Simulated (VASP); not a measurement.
Set up this calculation in VASP 6.6.1, as the native input.

| Property | Result |
| --- | --- |
| Task | single point |
| Functional | PBE |
| Potentials or basis | VASP PAW PBE potentials, release 64 (Pt, Se) |
| Cutoff | 520 eV |
| k mesh | 12 × 12 × 6 |
| Occupations | fermi-dirac, width 0.02 eV |
| Spin | no spin polarisation |
| Dipole correction | no |
| Further INCAR settings | ALGO = Normal; EDIFF = 1e-06; NBANDS = 18 |

The structure of PtSe2 lies in POSCAR:

```
PtSe2
1.0
    3.7286503679      0.0000000000      0.0000000000
   -1.8643251839      3.2291059405      0.0000000000
    0.0000000000      0.0000000000      5.2771565786
Pt Se
1 2
Direct
    0.0000000000      0.0000000000      0.0000000000
    0.3333333333      0.6666666667      0.2462188989
    0.6666666667      0.3333333333      0.7537811011
```

These files were run (other wordings do the same):

INCAR

```
SYSTEM = PtSe2
ALGO = Normal
EDIFF = 1E-6
ENCUT = 520
GGA = PE
ISIF = 2
ISMEAR = -1
LASPH = .True.
LCHARG = .True.
LELF = .True.
LREAL = .False.
LVHAR = .True.
LWAVE = .False.
NBANDS = 18
NELM = 100
PREC = Accurate
SIGMA = 0.02
```

KPOINTS

```
k-points
0
Gamma
  12 12 6
  0 0 0
```

Potentials or basis: VASP PAW PBE potentials, release 64 (Pt, Se).

The run is started by

```bash
$ cat potpaw_PBE.64/Pt/POTCAR potpaw_PBE.64/Se/POTCAR > POTCAR
$ mpirun -np 1 vasp_std > vasp.out
```

Results of the run:

```json
{
 "Pressure": "3.8 GPa",
 "Largest force": "0.173 eV/Å",
 "Band gap on the k mesh": "zero (bands 11 and 12 overlap by 0.16 eV)"
}
```

Caveat: the cell stands under pressure; spin-orbit coupling is left out, which moves the levels of the heavy elements.

It took 64 s on 1 thread of Intel(R) Xeon(R) Platinum 8124M CPU @ 3.00GHz (Skylake/Cascade Lake) (shared host), peak memory 0.26 GiB.
